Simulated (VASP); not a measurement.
Here is a VASP 6.6.1 calculation.

Contents of INCAR:

```
ALGO = Normal
EDIFF = 1E-8
ENCUT = 400
GGA = PE
GGA_COMPAT = False
ISIF = 2
ISMEAR = -1
LASPH = True
LCHARG = False
LEFG = True
LREAL = False
LWAVE = False
NBANDS = 10
NELM = 120
PREC = Accurate
SIGMA = 0.05
```

The input KPOINTS:

```
k-points
0
Gamma
  14 14 14
```

POSCAR

```
Ir
1.0
    2.5179487926      0.0000000000      0.0000000000
    0.0000000000      2.5179487926      0.0000000000
    0.0000000000      0.0000000000      2.5179487926
Ir
1
Direct
    0.0000000000      0.0000000000      0.0000000000
```

Potentials or basis: VASP PAW PBE potentials, release 64 (Ir).

Run with:

```bash
$ cat potpaw_PBE.64/Ir/POTCAR > POTCAR
$ mpirun -np 1 vasp_std > vasp.out
```

Problem. Predict the pressure.

Solution. 18.0 GPa.

Caveat: without QUAD_EFG the Cq values of the log hold for a quadrupole moment of 1 mb, not for the nuclei.

Timing: the VASP run behind this took 3.1 s on one MPI rank of Intel Xeon 6975P-C (Granite Rapids). The host was shared with other jobs, which can slow a run.
